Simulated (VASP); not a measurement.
# ErO (Pm-3m) in VASP: notebook

ErO is run at these levels: PBE; tasks: single point.

Program: VASP 6.6.1. These are calculated values, not measurements. Logs are shortened: lines on timing, memory, paths and dates and some standing lists are left out, and cuts for length are marked.

### Step 1. The cell of the first run

The structure is cubic, space group Pm-3m (No. 221). Conventional cell: a = 3.461 Å, b = 3.461 Å, c = 3.461 Å, α = 90.00°, β = 90.00°, γ = 90.00°. Within 3.9 Å of Er (site symmetry m-3m) lie 8 O at 3.00 Å and 6 Er at 3.46 Å. O (site symmetry m-3m) has 8 Er at 3.00 Å and 6 O at 3.46 Å within 3.9 Å.

The cell was generated, and may not be a known phase.

### Step 2. Single point, PBE

INCAR

```
SYSTEM = ErO
PREC = Accurate
ENCUT = 800
EDIFF = 1E-6
ISMEAR = 0
SIGMA = 0.1
LREAL = .False.
LASPH = .True.
NELM = 300
ALGO = All
ISIF = 2
LWAVE = .False.
LCHARG = .True.
GGA = PE
LVHAR = .True.
NBANDS = 21
GGA_COMPAT = .False.
LMAXMIX = 6
ISEARCH = 1
KPAR = 4
```

KPOINTS

```
Automatic mesh
0
Gamma
  6 6 6
  0 0 0
```

POSCAR

```
ErO
1.0
    3.4612866200      0.0000000000      0.0000000000
    0.0000000000      3.4612866200      0.0000000000
    0.0000000000      0.0000000000      3.4612866200
Er O
1 1
Direct
    0.0000000000      0.0000000000      0.0000000000
    0.5000000000      0.5000000000      0.5000000000
```

Potentials or basis: VASP PAW PBE potentials, release 64 (Er, O).

On the command line:

```
$ cat potpaw_PBE.64/Er/POTCAR potpaw_PBE.64/O/POTCAR > POTCAR
$ mpirun -np 4 vasp_std > vasp.out
```

OUTCAR:

```text
SYSTEM = ErO
   PREC = Accurate
   ENCUT = 800
   EDIFF = 1E-6
   ISMEAR = 0
   LREAL = .False.
   LASPH = .True.
   NELM = 300
   ISIF = 2
   GGA = PE

 ion  position               nearest neighbor table
   1  0.000  0.000  0.000-
   2  0.500  0.500  0.500-

  LATTYP: Found a simple cubic cell.
 ALAT       =     3.4612866200

  Lattice vectors:

 A1 = (   3.4612866200,   0.0000000000,   0.0000000000)
 A2 = (   0.0000000000,   3.4612866200,   0.0000000000)
 A3 = (   0.0000000000,   0.0000000000,   3.4612866200)

Analysis of symmetry for initial positions (statically):
=====================================================================
 Subroutine PRICEL returns:
 Original cell was already a primitive cell.

 Routine SETGRP: Setting up the symmetry group for a
 simple cubic supercell.

 Subroutine GETGRP returns: Found 48 space group operations
 (whereof 48 operations were pure point group operations)
 out of a pool of 48 trial point group operations.

The static configuration has the point symmetry O_h .

Analysis of symmetry for dynamics (positions and initial velocities):
=====================================================================
 Subroutine PRICEL returns:
 Original cell was already a primitive cell.

 Routine SETGRP: Setting up the symmetry group for a
 simple cubic supercell.

 Subroutine GETGRP returns: Found 48 space group operations
 (whereof 48 operations were pure point group operations)
 out of a pool of 48 trial point group operations.

The dynamic configuration has the point symmetry O_h .

 Subroutine INISYM returns: Found 48 space group operations
 (whereof 48 operations are pure point group operations),
 and found     1 'primitive' translations

----------------------------------------------------------------------------------------

                                     Primitive cell

  volume of cell :      41.4680

  direct lattice vectors                    reciprocal lattice vectors
     3.461286620  0.000000000  0.000000000     0.288909908  0.000000000  0.000000000
     0.000000000  3.461286620  0.000000000     0.000000000  0.288909908  0.000000000
     0.000000000  0.000000000  3.461286620     0.000000000  0.000000000  0.288909908

  length of vectors
     3.461286620  3.461286620  3.461286620     0.288909908  0.288909908  0.288909908

  position of ions in fractional coordinates (direct lattice)
     0.000000000  0.000000000  0.000000000
     0.500000000  0.500000000  0.500000000

  ion indices of the primitive-cell ions
   primitive index   ion index
                 1           1
                 2           2

----------------------------------------------------------------------------------------

 KPOINTS: Automatic mesh

Automatic generation of k-mesh.
 Grid dimensions read from file:
 generate k-points for:    6    6    6

 Generating k-lattice:

  Cartesian coordinates                     Fractional coordinates (reciprocal lattice)
     0.048151651  0.000000000  0.000000000     0.166666667  0.000000000  0.000000000
     0.000000000  0.048151651  0.000000000     0.000000000  0.166666667  0.000000000
     0.000000000  0.000000000  0.048151651     0.000000000  0.000000000  0.166666667

  Length of vectors
     0.048151651  0.048151651  0.048151651

  Shift w.r.t. Gamma in fractional coordinates (k-lattice)
     0.000000000  0.000000000  0.000000000

 Subroutine IBZKPT returns following result:
 ===========================================

 Found     20 irreducible k-points:

 Following reciprocal coordinates:
            Coordinates               Weight
  0.000000  0.000000  0.000000      1.000000
  0.166667  0.000000  0.000000      6.000000
  0.333333  0.000000  0.000000      6.000000
  0.500000  0.000000  0.000000      3.000000
  0.166667  0.166667  0.000000     12.000000
  0.333333  0.166667  0.000000     24.000000
[... 12 lines left out ...]
  0.500000  0.500000  0.333333      6.000000
  0.500000  0.500000  0.500000      1.000000
   k-points           NKPTS =     20   k-points in BZ     NKDIM =     20   number of bands    NBANDS=     21
   number of dos      NEDOS =    301   number of ions     NIONS =      2
   total plane-waves  NPLWV =  32768
   dimension x,y,z NGX =    32 NGY =   32 NGZ =   32
   dimension x,y,z NGXF=    64 NGYF=   64 NGZF=   64
   ions per type =               1   1
   NGX,Y,Z   is equivalent  to a cutoff of  15.37, 15.37, 15.37 a.u.
   NGXF,Y,Z  is equivalent  to a cutoff of  30.74, 30.74, 30.74 a.u.
 SYSTEM =  ErO
   PREC   = accura    normal or accurate (medium, high low for compatibility)
   ISTART =      0    job   : 0-new  1-cont  2-samecut
   ICHARG =      2    charge: 1-file 2-atom 10-const
   ISPIN  =      1    spin polarized calculation?
   LNONCOLLINEAR =      F non collinear calculations
   LSORBIT =      F    spin-orbit coupling
   LASPH  =      T    aspherical Exc in radial PAW
   ENCUT  =  800.0 eV  58.80 Ry    7.67 a.u.   7.98  7.98  7.98*2*pi/ulx,y,z
   NELM   =    300;   NELMIN=  2; NELMDL= -5     # of ELM steps
   EDIFF  = 0.1E-05   stopping-criterion for ELM
   LREAL  =      F    real-space projection
   EDIFFG = 0.1E-04   stopping-criterion for IOM
   NSW    =      0    number of steps for IOM
   IBRION =     -1    ionic relax: 0-MD 1-quasi-New 2-CG
   NFREE  =      0    steps in history (QN), initial steepest desc. (CG)
   ISIF   =      2    stress and relaxation
   ISYM   =      2    0-nonsym 1-usesym 2-fastsym
   POTIM  = 0.5000    time-step for ionic-motion
   TEBEG  =    0.0;   TEEND  =   0.0 temperature during run
   PSTRESS=    0.0 pullay stress
   NELECT =      28.0000    total number of electrons
   NUPDOWN=      -1.0000    fix difference up-down
   EMIN   =  10.00;   EMAX   =-10.00  energy-range for DOS
   EFERMI =   0.00;   METHOD = LEGACY
   ISMEAR =     0;   SIGMA  =   0.10  broadening in eV -4-tet -1-fermi 0-gaus
   EFERMI_NEDOS =   21; number of points for ismear=-14 and -15
   IALGO  =     58    algorithm
   IMIX   =      4    mixing-type and parameters
     AMIX     =   0.40;   BMIX     =  1.00
     AMIX_MAG =   1.60;   BMIX_MAG =  1.00
  volume/ion in A,a.u.               =      20.73       139.92
  Fermi-wavevector in a.u.,A,eV,Ry     =   1.436228  2.714077 28.065415  2.062750
  Thomas-Fermi vector in A             =   2.555439
   LORBIT       =      0    0 simple, 1 ext, 2 COOP (PROOUT), +10 PAW based schemes
   GGA     = PE    functional components
   LHFCALC =     F    Hartree Fock is set to
   AEXX    =    0.0000 exact exchange contribution
   IVDW    =     0    specifies the selected vdW correction
   LEPSILON=     F    determine dielectric tensor
   LRPA    =     F    only Hartree local field effects (RPA)
 non-spin polarized calculation
 Gauss-broadening in eV      SIGMA  =   0.10
  energy-cutoff  :      800.00
  volume of cell :       41.47
 maximum number of plane-waves:      2176
 NGX is ok and might be reduce to    32

 number of electron      27.9999998 magnetization

 Free energy of the ion-electron system (eV)
  ---------------------------------------------------
  ext. energy  EPLUGINS =         0.00000000
  ---------------------------------------------------
  free energy    TOTEN  =       -12.16863334 eV

  energy without entropy =      -11.98052647  energy(sigma->0) =      -12.07457991

 E-fermi :   2.4822     XC(G=0):  -9.8749

 val. band max:        2.4776288410   @ k =   0.3333   0.0000   0.0000
 cond. band min:       2.4827024045   @ k =   0.3333   0.1667   0.0000
 fundamental gap:      0.0050735635
 Fermi energy:         2.4822144008

 k-point     1 :       0.0000    0.0000    0.0000
  band No.  band energies     occupation
      1     -46.1915      2.00000
      2     -20.4492      2.00000
      3     -20.4492      2.00000
      4     -20.4492      2.00000
      5     -14.8292      2.00000
      6       0.1169      2.00000
[... 13 lines left out ...]
     20       8.4969      0.00000
     21       8.4969      0.00000

 k-point     2 :       0.1667    0.0000    0.0000
  band No.  band energies     occupation
      1     -46.1864      2.00000
      2     -20.5692      2.00000
      3     -20.4394      2.00000
      4     -20.4394      2.00000
      5     -14.7534      2.00000
      6      -0.8810      2.00000
[... 13 lines left out ...]
     20       8.1934      0.00000
     21       8.5740      0.00000

 k-point     3 :       0.3333    0.0000    0.0000
  band No.  band energies     occupation
      1     -46.1762      2.00000
      2     -20.7984      2.00000
      3     -20.4198      2.00000
      4     -20.4198      2.00000
      5     -14.6058      2.00000
      6      -1.9007      2.00000
[... 13 lines left out ...]
     20       7.7132      0.00000
     21       8.7345      0.00000

 k-point     4 :       0.5000    0.0000    0.0000
  band No.  band energies     occupation
      1     -46.1711      2.00000
      2     -20.9083      2.00000
      3     -20.4099      2.00000
      4     -20.4099      2.00000
      5     -14.5335      2.00000
      6      -2.2855      2.00000
[... 13 lines left out ...]
     20       7.5225      0.00000
     21       8.8714      0.00000

 k-point     5 :       0.1667    0.1667    0.0000
  band No.  band energies     occupation
      1     -46.1813      2.00000
      2     -20.5678      2.00000
      3     -20.5435      2.00000
      4     -20.4299      2.00000
      5     -14.6981      2.00000
      6      -1.0238      2.00000
[... 13 lines left out ...]
     20       7.9306      0.00000
     21       8.4188      0.00000
[... 286 lines left out ...]
     20       6.8088      0.00000
     21       6.8088      0.00000

 k-point    18 :       0.5000    0.3333    0.3333
  band No.  band energies     occupation
      1     -46.1414      2.00000
      2     -20.7916      2.00000
      3     -20.6847      2.00000
      4     -20.6757      2.00000
      5     -14.4782      2.00000
      6      -1.3198      2.00000
[... 13 lines left out ...]
     20       7.0545      0.00000
     21       9.3988      0.00000

 k-point    19 :       0.5000    0.5000    0.3333
  band No.  band energies     occupation
      1     -46.1364      2.00000
      2     -20.7753      2.00000
      3     -20.7753      2.00000
      4     -20.6674      2.00000
      5     -14.4531      2.00000
      6      -1.3523      2.00000
[... 13 lines left out ...]
     20       9.4811      0.00000
     21       9.5589      0.00000

 k-point    20 :       0.5000    0.5000    0.5000
  band No.  band energies     occupation
      1     -46.1315      2.00000
      2     -20.7614      2.00000
      3     -20.7614      2.00000
      4     -20.7614      2.00000
      5     -14.4168      2.00000
      6      -1.4883      2.00000
[... 13 lines left out ...]
     20       9.3303      0.00000
     21       9.3694      0.00000

------------------------ aborting loop because EDIFF is reached ----------------------------------------

  FORCE on cell =-STRESS in cart. coord.  units (eV):
  Direction    XX          YY          ZZ          XY          YZ          ZX
  --------------------------------------------------------------------------------------
  -------------------------------------------------------------------------------------
  Total       -4.6889622     -4.6889622     -4.6889622     -0.0000000     -0.0000000     -0.0000000
  in kB     -181.1651359   -181.1651359   -181.1651359     -0.0000000     -0.0000000     -0.0000000
  external PRESSURE =    -181.1651359 kB  Pullay stress =       0.0000000 kB

 VOLUME and BASIS-vectors are now :
 -----------------------------------------------------------------------------
  energy-cutoff  :      800.00
  volume of cell :       41.47
      direct lattice vectors                 reciprocal lattice vectors
     3.461286620  0.000000000  0.000000000     0.288909908  0.000000000  0.000000000
     0.000000000  3.461286620  0.000000000     0.000000000  0.288909908  0.000000000
     0.000000000  0.000000000  3.461286620     0.000000000  0.000000000  0.288909908

 POSITION                                       TOTAL-FORCE (eV/Angst)
 -----------------------------------------------------------------------------------
      0.00000      0.00000      0.00000         0.000000      0.000000      0.000000
      1.73064      1.73064      1.73064         0.000000      0.000000      0.000000
 -----------------------------------------------------------------------------------
    total drift:                                0.000000      0.000000     -0.000000

  FREE ENERGIE OF THE ION-ELECTRON SYSTEM (eV)
  ---------------------------------------------------
  free  energy   TOTEN  =       -12.1686333430 eV

  energy  without entropy=      -11.9805239374  energy(sigma->0) =      -12.07457864
```

Wall time 22 s (4 MPI ranks of AMD EPYC 9R45 (Zen 5), shared host); peak memory 0.2 GiB.

Results:

- Free energy: -12.1686 eV
- Pressure: -18.1 GPa
- Band gap on the k mesh: zero (bands 14 and 15 overlap by 0.09 eV)

Caveat: the cell stands under tension; spin-orbit coupling is left out, which moves the levels of the heavy elements; the run has no spin polarisation; semilocal functionals describe open f shells poorly, which spoils levels, moments and volumes. Spin polarisation is off, so any magnetic state and its effect on volume and gap are missing.

### Step 3. Single point, PBE

This run uses another cell than the first one, of 12.57 Å³/atom.

INCAR

```
PREC = Accurate ; ENCUT = 800
EDIFF = 1E-6 ; ISMEAR = 0
SIGMA = 0.1 ; LREAL = F
LASPH = T ; NELM = 300
ALGO = All ; ISIF = 2
LWAVE = F ; LCHARG = T
GGA = PE ; LVHAR = T
NBANDS = 21 ; GGA_COMPAT = F
LMAXMIX = 6 ; ISEARCH = 1
KPAR = 4
```

KPOINTS

```
Automatic mesh
0
Gamma
  6 6 6
```

POSCAR

```
ErO
1.0
    2.9294485064      0.0000000000      0.0000000000
    0.0000000000      2.9294485064      0.0000000000
    0.0000000000      0.0000000000      2.9294485064
Er O
1 1
Direct
    0.0000000000      0.0000000000      0.0000000000
    0.5000000000      0.5000000000      0.5000000000
```

Potentials or basis: VASP PAW PBE potentials, release 64 (Er, O).

On the command line:

```
$ cat potpaw_PBE.64/Er/POTCAR potpaw_PBE.64/O/POTCAR > POTCAR
$ mpirun -np 4 vasp_std > vasp.out
```

Run time: 39 s. Hardware: 4 MPI ranks of Intel Xeon Platinum 8375C at 2.90GHz (Ice Lake), shared host; peak memory 0.18 GiB.

The run converged. Its results:

| Property | Result |
| --- | --- |
| Free energy | -13.4932 eV |
| Pressure | 4.6 GPa |
| Band gap on the k mesh | zero (bands 14 and 15 overlap by 0.15 eV) |

Levels at points of the mesh, in eV from the Fermi level:
| k point | band 10 | band 11 | band 12 | band 13 | band 14 | band 15 | band 16 | band 17 | band 18 | band 19 |
| --- | --- | --- | --- | --- | --- | --- | --- | --- | --- | --- |
| (0.00, 0.00, 0.00) | -0.66 | -0.28 | -0.28 | -0.28 | -0.07 | 0.15 | 0.15 | 0.15 | 1.44 | 8.65 |
| (0.50, 0.00, 0.00) | -0.34 | -0.21 | -0.21 | -0.14 | 0.06 | 0.06 | 0.68 | 4.79 | 7.31 | 7.32 |
| (0.50, 0.50, 0.00) | -0.26 | -0.10 | -0.10 | -0.01 | 0.09 | 0.19 | 0.67 | 1.94 | 5.02 | 5.02 |
| (0.50, 0.50, 0.50) | -0.20 | -0.20 | -0.13 | -0.05 | -0.05 | -0.05 | 6.24 | 6.24 | 6.24 | 11.78 |

Caveat: the cell stands under pressure; spin-orbit coupling is left out, which moves the levels of the heavy elements; the run has no spin polarisation; semilocal functionals describe open f shells poorly, which spoils levels, moments and volumes. Spin polarisation is off, so any magnetic state and its effect on volume and gap are missing.
